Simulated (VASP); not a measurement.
SnBi3, 4 atoms in the cell. The structure is tetragonal, space group I4/mmm (No. 139). The conventional cell has a = 4.701 Å, b = 4.701 Å, c = 11.328 Å, α = 90.00°, β = 90.00°, γ = 90.00°. Within 4.4 Å of Sn (site symmetry 4/mmm) lie 12 Bi at 3.32 to 3.68 Å. Bi (site symmetry 4/mmm) has 4 Sn at 3.32 Å and 8 Bi at 3.68 Å within 4.4 Å. Bi (site symmetry -4m2) has 8 Bi at 3.32 to 3.68 Å and 4 Sn at 3.68 Å within 4.4 Å. 

```yaml
Program: VASP 6.6.1
Task: single point
Functional: PBEsol
Potentials_or_basis: VASP PAW PBE potentials, release 64 (Sn_d, Bi_d)
Cutoff: 500 eV
k_mesh: 6 × 6 × 6
Occupations: gaussian, width 0.1 eV
Spin: no spin polarisation
Dipole_correction: no
Further_INCAR_settings: ALGO = Normal; EDIFF = 1e-06; NBANDS = 38
```

Potentials or basis: VASP PAW PBE potentials, release 64 (Sn_d, Bi_d).

Command:

```bash
$ cat potpaw_PBE.64/Sn_d/POTCAR potpaw_PBE.64/Bi_d/POTCAR > POTCAR
$ mpirun -np 1 vasp_std > vasp.out
```

Hardware: 1 thread of Intel Xeon 8481C (shared host).

**Question.** Estimate the wall time of this run.

**Answer.** It took 2.5 min on 1 thread of Intel Xeon 8481C, with other jobs on the host, peak memory 0.36 GiB. Counts: scf iterations 11, k points 30.
